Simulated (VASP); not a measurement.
## TaN: relaxation of cell and atoms with LDA

TaN:

```
Ta N
1.0
     0.00000    2.17525    2.17525
     2.17525    0.00000    2.17525
     2.17525    2.17525    0.00000
Ta N
1 1
Cartesian
  0.0000 0.0000 0.0000
  2.1753 2.1753 2.1753
```

```json
{
  "Program": "VASP 6.6.1",
  "Task": "relaxation of cell and atoms",
  "Functional": "LDA",
  "Potentials or basis": "VASP PAW LDA potentials, release 64 (Ta_pv, N)",
  "Cutoff": "600 eV",
  "k mesh": "16 × 16 × 16",
  "Occupations": "gaussian, width 0.1 eV",
  "Spin": "no spin polarisation",
  "Dipole correction": "no",
  "Further INCAR settings": "ALGO = Normal; EDIFF = 1e-07; IBRION = 2; EDIFFG = -0.002; NSW = 100; ISIF = 3"
}
```

- Relaxed volume: 10.33 Å³/atom
- Relaxed cell: a = 3.080 Å, b = 3.080 Å, c = 3.080 Å, α = 60.00°, β = 60.00°, γ = 60.00°
- Space group after relaxing (to 0.1 Å): Fm-3m (No. 225)
- Energy gained by relaxing: 0.2 meV/atom
- Ionic steps: 3
- Pressure after relaxing: 0.0 GPa
- Band gap on the k mesh: zero (bands 8 and 9 overlap by 4.18 eV)

The path:
| step | energy change (eV) | largest force (eV/Å) | pressure (GPa) | volume (Å³) |
| --- | --- | --- | --- | --- |
| 1 | 0.0000 | 0.0000 | 1.47 | 20.59 |
| 2 | 0.0019 | 0.0000 | -3.59 | 20.87 |
| 3 | -0.0004 | 0.0000 | 0.00 | 20.67 |

Final structure:
```
Ta N
1.0
     0.00000    2.17810    2.17810
     2.17810    0.00000    2.17810
     2.17810    2.17810    0.00000
Ta N
1 1
Direct
  0.00000 0.00000 0.00000
  0.50000 0.50000 0.50000
```

Levels at points of the mesh, in eV from the Fermi level:
```
           k point  band 6  band 7  band 8  band 9  band 10  band 11
(0.00, 0.00, 0.00)   -3.84   -3.84   -2.20   -2.20    -2.20     0.01
(0.50, 0.00, 0.00)   -7.77   -7.77    1.98    1.98     2.10     4.06
(0.50, 0.50, 0.00)   -5.66   -4.62   -4.62    2.15     3.70     3.70
```

It took 2.1 min on 1 thread of Intel(R) Xeon(R) Processor (Emerald Rapids) (shared host), peak memory 0.19 GiB.

Caveat: the highest band is partly filled, so the run has too few bands; spin-orbit coupling is left out, which moves the levels of the heavy elements.
